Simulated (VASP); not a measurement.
# Ge (Fd-3m) in VASP: notebook, part 2 of 2

VASP 6.6.1.

## 3. Single point, PBEsol

The input, POSCAR:

```
Ge
1.0
    0.0000000000      2.8378824611      2.8378824611
    2.8378824611      0.0000000000      2.8378824611
    2.8378824611      2.8378824611      0.0000000000
Ge
2
Direct
    0.0000000000      0.0000000000      0.0000000000
    0.2500000000      0.2500000000      0.2500000000
```

The input, INCAR.step1:

```
PREC = Accurate ; ENCUT = 410
EDIFF = 1E-6 ; ISMEAR = 0
SIGMA = 0.1 ; LREAL = F
LASPH = T ; NELM = 120
ALGO = Normal ; ISIF = 2
LWAVE = F ; LCHARG = T
GGA = PS ; NBANDS = 21
GGA_COMPAT = F ; NEDOS = 2001
LORBIT = 11
```

The input, KPOINTS.step1:

```
regular mesh
0
Gamma
  12 12 12
```

The input, INCAR.step2:

```
PREC = Accurate ; ENCUT = 410
EDIFF = 1E-6 ; ISMEAR = -5
SIGMA = 0.1 ; LREAL = F
LASPH = T ; NELM = 120
ALGO = Normal ; ISIF = 2
LWAVE = F ; LCHARG = F
GGA = PS ; LORBIT = 11
NEDOS = 2001 ; ICHARG = 11
GGA_COMPAT = F
```

The input, KPOINTS.step2:

```
regular mesh
0
Gamma
  18 18 18
```

Potentials or basis: VASP PAW PBE potentials, release 64 (Ge_d).

Run with:

```bash
$ cat potpaw_PBE.64/Ge_d/POTCAR > POTCAR
$ cp INCAR.step1 INCAR
$ cp KPOINTS.step1 KPOINTS
$ mpirun -np 1 vasp_std > vasp.out
$ cp INCAR.step2 INCAR
$ cp KPOINTS.step2 KPOINTS
$ mpirun -np 1 vasp_std > vasp.out
```

OUTCAR:

```text
PREC = Accurate
   ENCUT = 410
   EDIFF = 1E-6
   ISMEAR = -5
   LREAL = F
   LASPH = T
   NELM = 120
   ISIF = 2
   GGA = PS
   LORBIT = 11
   ICHARG = 11

 ion  position               nearest neighbor table
   1  0.000  0.000  0.000-   2 2.46   2 2.46   2 2.46   2 2.46
   2  0.250  0.250  0.250-   1 2.46   1 2.46   1 2.46   1 2.46

  LATTYP: Found a face centered cubic cell.
 ALAT       =     5.6757649222

  Lattice vectors:

 A1 = (   0.0000000000,   2.8378824611,   2.8378824611)
 A2 = (   2.8378824611,   0.0000000000,   2.8378824611)
 A3 = (   2.8378824611,   2.8378824611,   0.0000000000)

Analysis of symmetry for initial positions (statically):
=====================================================================
 Subroutine PRICEL returns:
 Original cell was already a primitive cell.

 Routine SETGRP: Setting up the symmetry group for a
 face centered cubic supercell.

 Subroutine GETGRP returns: Found 48 space group operations
 (whereof 24 operations were pure point group operations)
 out of a pool of 48 trial point group operations.

The static configuration has the point symmetry T_d .
 The point group associated with its full space group is O_h .

Analysis of symmetry for dynamics (positions and initial velocities):
=====================================================================
 Subroutine PRICEL returns:
 Original cell was already a primitive cell.

 Routine SETGRP: Setting up the symmetry group for a
 face centered cubic supercell.

 Subroutine GETGRP returns: Found 48 space group operations
 (whereof 24 operations were pure point group operations)
 out of a pool of 48 trial point group operations.

[... 115 lines left out ...]
   NUPDOWN=      -1.0000    fix difference up-down
   EMIN   =  10.00;   EMAX   =-10.00  energy-range for DOS
   EFERMI =   0.00;   METHOD = LEGACY
   ISMEAR =    -5;   SIGMA  =   0.10  broadening in eV -4-tet -1-fermi 0-gaus
   EFERMI_NEDOS =   21; number of points for ismear=-14 and -15
   IALGO  =     38    algorithm
   IMIX   =      4    mixing-type and parameters
     AMIX     =   0.40;   BMIX     =  1.00
     AMIX_MAG =   1.60;   BMIX_MAG =  1.00
  volume/ion in A,a.u.               =      22.86       154.23
  Fermi-wavevector in a.u.,A,eV,Ry     =   1.390347  2.627374 26.300931  1.933064
  Thomas-Fermi vector in A             =   2.514290
   LORBIT       =     11    0 simple, 1 ext, 2 COOP (PROOUT), +10 PAW based schemes
   GGA     = PS    functional components
   LHFCALC =     F    Hartree Fock is set to
   AEXX    =    0.0000 exact exchange contribution
   IVDW    =     0    specifies the selected vdW correction
   LEPSILON=     F    determine dielectric tensor
   LRPA    =     F    only Hartree local field effects (RPA)
 non-spin polarized calculation
 Fermi weights with tetrahedron method with Bloechl corrections
  energy-cutoff  :      410.00
  volume of cell :       45.71
 maximum number of plane-waves:       889

 number of electron      27.9999975 magnetization

 Free energy of the ion-electron system (eV)
  ---------------------------------------------------
  ext. energy  EPLUGINS =         0.00000000
  ---------------------------------------------------
  free energy    TOTEN  =        -9.87962391 eV

  energy without entropy =       -9.87962391  energy(sigma->0) =       -9.87962391

 E-fermi :   4.7633     XC(G=0): -10.0839

 val. band max:        4.7621087460   @ k =   0.0000   0.0000   0.0000
 cond. band min:       4.7621101669   @ k =   0.0000   0.0000   0.0000
 fundamental gap:      0.0000014210
 Fermi energy:         4.7633115023

 k-point     1 :       0.0000    0.0000    0.0000
  band No.  band energies     occupation
      1     -19.9773      2.00000
      2     -19.9773      2.00000
      3     -19.9773      2.00000
      4     -19.9413      2.00000
      5     -19.9413      2.00000
      6     -19.7353      2.00000
[... 481 lines left out ...]
      5     -19.9088      2.00000
      6     -19.7668      2.00000
[... 10 lines left out ...]
     17       8.4801      0.00000
     18      10.0921      0.00000

 [... further k-points ...]
[... 5 lines left out ...]
  --------------------------------------------------------------------------------------
  -------------------------------------------------------------------------------------
  Total       -0.1061385     -0.1061385     -0.1061385     -0.0000000      0.0000000     -0.0000000
  in kB       -3.7202363     -3.7202363     -3.7202363     -0.0000000      0.0000000     -0.0000000
  external PRESSURE =      -3.7202363 kB  Pullay stress =       0.0000000 kB

 VOLUME and BASIS-vectors are now :
 -----------------------------------------------------------------------------
  energy-cutoff  :      410.00
  volume of cell :       45.71
      direct lattice vectors                 reciprocal lattice vectors
     0.000000000  2.837882461  2.837882461    -0.176187706  0.176187706  0.176187706
     2.837882461  0.000000000  2.837882461     0.176187706 -0.176187706  0.176187706
     2.837882461  2.837882461  0.000000000     0.176187706  0.176187706 -0.176187706

 POSITION                                       TOTAL-FORCE (eV/Angst)
 -----------------------------------------------------------------------------------
      0.00000      0.00000      0.00000        -0.000000     -0.000000     -0.000000
      1.41894      1.41894      1.41894         0.000000      0.000000      0.000000
 -----------------------------------------------------------------------------------
    total drift:                                0.000000      0.000000      0.000000

  FREE ENERGIE OF THE ION-ELECTRON SYSTEM (eV)
  ---------------------------------------------------
  free  energy   TOTEN  =        -9.8796239142 eV

  energy  without entropy=       -9.8796239142  energy(sigma->0) =       -9.87962391

 total charge

# of ion       s       p       d       tot
------------------------------------------
    1        1.130   1.249  10.023  12.401
    2        1.130   1.249  10.023  12.401
--------------------------------------------------
tot          2.260   2.497  20.045  24.803
```

Wall time 97 s (1 thread of Intel Xeon 8481C, shared host); peak memory 0.21 GiB.

Results:

- Valence electrons inside the program's atomic spheres: Ge 12.40

Levels at points of the mesh, in eV from the Fermi level:
```
           k point  band 12  band 13  band 14  band 15  band 16  band 17
(0.00, 0.00, 0.00)    -0.09     0.00     0.00     0.00     2.54     2.54
(0.50, 0.00, 0.00)    -7.58    -1.39    -1.39     0.10     3.72     3.72
(0.50, 0.50, 0.00)    -8.86    -3.05    -3.05     0.69     0.69     9.42
```

Caveat: the PAW data sets were made with another functional, which shifts forces and pressure a little.
